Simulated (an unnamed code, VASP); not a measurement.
## ZnO: VASP beside the unnamed code

```
Zn O
1.0
     3.31622    0.00000    0.00000
    -1.65811    2.80189    0.00000
     0.00000    0.00000    5.21095
Zn O
2 2
Cartesian
  0.0000 1.8606 -0.0201
  1.6581 0.9413 2.5854
  0.0000 1.8527 1.9742
  1.6581 0.9492 4.5797
```

Change from the starting cell: uniaxial_x strain +2.5%.

Alike in both runs: task single point; functional PBE; k mesh 12 × 12 × 6; occupations fermi-dirac, width 0.02 eV; no spin polarisation.

|  | VASP | unnamed code |
| --- | --- | --- |
| version | VASP 6.6.1 | unnamed code |
| potentials or method | VASP PAW PBE potentials, release 64 (Zn, O) | plane waves, PAW |
| plane-wave cutoff (eV) | 520 | 420 |
| valence electrons in the cell | 36 | 36 |

|  | VASP | unnamed code | unnamed code less VASP |
| --- | --- | --- | --- |
| gap on the k mesh at the Fermi level (eV) | 0.74 | 0.76 | +0.016 |
| pressure (GPa) | 3.4 | 2.4 | -1.00 |
| traceless stress, the component that is largest in VASP (GPa) | -1.49 | -1.50 | -0.013 |
| rms of the force components (eV/Å) | 0.008 | 0.006 | -0.0022 |

Atom by atom the forces differ by 0.002 eV/Å (rms over components). The functional is the same, so the differences come from potentials, cutoffs and numerics.
